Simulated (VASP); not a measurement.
Write the native input for VASP 6.6.1 that does the following.

| Quantity | Value |
| --- | --- |
| Task | single point |
| Functional | PBE |
| Potentials or basis | VASP PAW PBE potentials, release 64 (Si, C) |
| Cutoff | 600 eV |
| k mesh | 10 × 10 × 10 |
| Occupations | gaussian, width 0.02 eV |
| Spin | no spin polarisation |
| Dipole correction | no |
| Further INCAR settings | ALGO = Normal; EDIFF = 1e-06; NBANDS = 11 |

The structure of SiC lies in POSCAR:

```
SiC
1.0
    0.0000000000      2.2536615537      2.2536615537
    2.2536615537      0.0000000000      2.2536615537
    2.2536615537      2.2536615537      0.0000000000
Si C
1 1
Direct
    0.0000000000      0.0000000000      0.0000000000
    0.2500000000      0.2500000000      0.2500000000
```

The input as run:

INCAR

```
  ALGO = Normal
  EDIFF = 1E-6
  ENCUT = 600
  GGA = PE
  GGA_COMPAT = F
  ISIF = 2
  ISMEAR = 0
  LASPH = T
  LCHARG = T
  LELF = T
  LREAL = F
  LVHAR = T
  LWAVE = F
  NBANDS = 11
  NELM = 120
  PREC = Accurate
  SIGMA = 0.02
```

KPOINTS

```
k-points
0
Gamma
  10 10 10
```

Potentials or basis: VASP PAW PBE potentials, release 64 (Si, C).

Run with:

```sh
$ cat potpaw_PBE.64/Si/POTCAR potpaw_PBE.64/C/POTCAR > POTCAR
$ mpirun -np 1 vasp_std > vasp.out
```

It gave:

* Pressure: -15.6 GPa
* Band gap on the k mesh: 1.44 eV (least direct gap 4.43 eV)

Caveat: the cell stands under tension.

Run time: 18 s on 1 thread of Intel Xeon 8481C, with other jobs on the host, peak memory 0.15 GiB.
